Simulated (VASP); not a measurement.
Input of a VASP 6.6.1 run:

The input INCAR:

```
PREC = Accurate
ENCUT = 500
EDIFF = 1E-6
ISMEAR = 0
SIGMA = 0.01
LREAL = F
LASPH = T
NELM = 120
ALGO = Normal
ISIF = 2
LWAVE = F
LCHARG = F
GGA = PS
NBANDS = 18
GGA_COMPAT = F
```

File KPOINTS:

```
Automatic mesh
0
Gamma
  5 5 4
```

POSCAR

```
P
1.0
    1.6582000000     -5.2420000000      0.0000000000
    1.6582000000      5.2420000000      0.0000000000
    0.0000000000      0.0000000000      4.3793000000
P
4
Direct
    0.8983800000      0.1016200000      0.0806800000
    0.6016200000      0.3983800000      0.5806800000
    0.3983800000      0.6016200000      0.4193200000
    0.1016200000      0.8983800000      0.9193200000
```

Potentials or basis: VASP PAW PBE potentials, release 64 (P).

Command:

```sh
$ cat potpaw_PBE.64/P/POTCAR > POTCAR
$ mpirun -np 1 vasp_std > vasp.out
```

(1) Predict the pressure.

(2) Predict the band gap on the k mesh.

(3) What does it give for the largest force?

## Answers

(1) -0.8 GPa.

(2) 0.16 eV.

(3) 0.063 eV/Å.

Caveat: the PAW data sets were made with another functional, which shifts forces and pressure a little.

The PBEsol single point behind this (4 atoms in its input) took 66 s of wall time on one MPI rank of Intel Xeon 8259CL. The host was shared, so the time is rough.
